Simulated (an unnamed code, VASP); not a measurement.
## Two plane-wave programs on C

```
CELL_PARAMETERS angstrom
7.41000 0.00000 0.00000
-3.70500 6.41725 0.00000
0.00000 0.00000 6.79000
ATOMIC_POSITIONS crystal
C 0.99907 0.33074 0.00260
C 0.99907 0.66833 0.00260
C 0.33167 0.00093 0.00260
C 0.33167 0.33074 0.00260
C 0.33333 0.66667 0.00257
C 0.66926 0.00093 0.00260
C 0.66667 0.33333 0.00258
C 0.66926 0.66833 0.00260
C 0.00000 0.00000 0.50256
C 0.99994 0.33324 0.50256
C 0.99994 0.66669 0.50256
C 0.33331 0.00006 0.50256
C 0.33331 0.33324 0.50256
C 0.33333 0.66667 0.50255
C 0.66676 0.00006 0.50256
C 0.66667 0.33333 0.50254
C 0.66676 0.66669 0.50256
C 0.11495 0.22990 0.00261
C 0.11186 0.55593 0.00257
C 0.11495 0.88505 0.00261
C 0.44570 0.22285 0.00259
C 0.44407 0.55593 0.00257
C 0.44407 0.88814 0.00257
C 0.77715 0.22285 0.00259
C 0.77715 0.55430 0.00259
C 0.77010 0.88505 0.00261
C 0.22222 0.11111 0.50256
C 0.22217 0.44433 0.50255
C 0.22217 0.77783 0.50255
C 0.55554 0.11109 0.50255
C 0.55554 0.44446 0.50255
C 0.55567 0.77783 0.50255
C 0.88889 0.11111 0.50256
C 0.88891 0.44446 0.50255
C 0.88889 0.77778 0.50256
```

Change from the starting cell: C vacancy, charge +0, ions relaxed.

Alike in both runs: functional PBE; k mesh 3 × 3 × 3; occupations fermi-dirac, width 0.01 eV; collinear spin.

The unnamed code relaxed the structure, and its values are those at the end. VASP's run is a single point on that final structure, the one shown.

|  | VASP | unnamed code |
| --- | --- | --- |
| version | VASP 6.6.1 | unnamed code |
| potentials or method | VASP PAW PBE potentials, release 64 (C) | plane-wave PAW, scalar-relativistic |
| plane-wave cutoff (eV) | 520 | 420 |
| valence electrons in the cell | 140 | 140 |

```tsv
	VASP	unnamed code	unnamed code less VASP
pressure (GPa)	-1.1	-1.0	+0.15
rms of the force components (eV/Å)	0.117	0.002	-0.1141
net moment per atom (μB)	0.00	0.04	+0.034
size of the moment on the site where the two differ most (μB)	0.01	0.14	+0.125
```

Site moments also hang on the region over which each program counts them. The functional is the same, so the differences come from potentials, cutoffs and numerics. The unnamed code's warnings: stress scf threshold loose.

Run times:

- unnamed code: 160 s of wall time on 1 thread of an Intel Xeon Platinum 8488C (Sapphire Rapids), started by `dft run input.yaml --threads 1 --pin off --max-ram 3072MiB --backend cpu --events-out ev --progress --plain --runs-dir out`.

Each run was timed once on a shared host, so it is rough. The unnamed code's time covers its whole relaxation, of 5 steps. The unnamed code was a development build. These times show the scale of the cost.
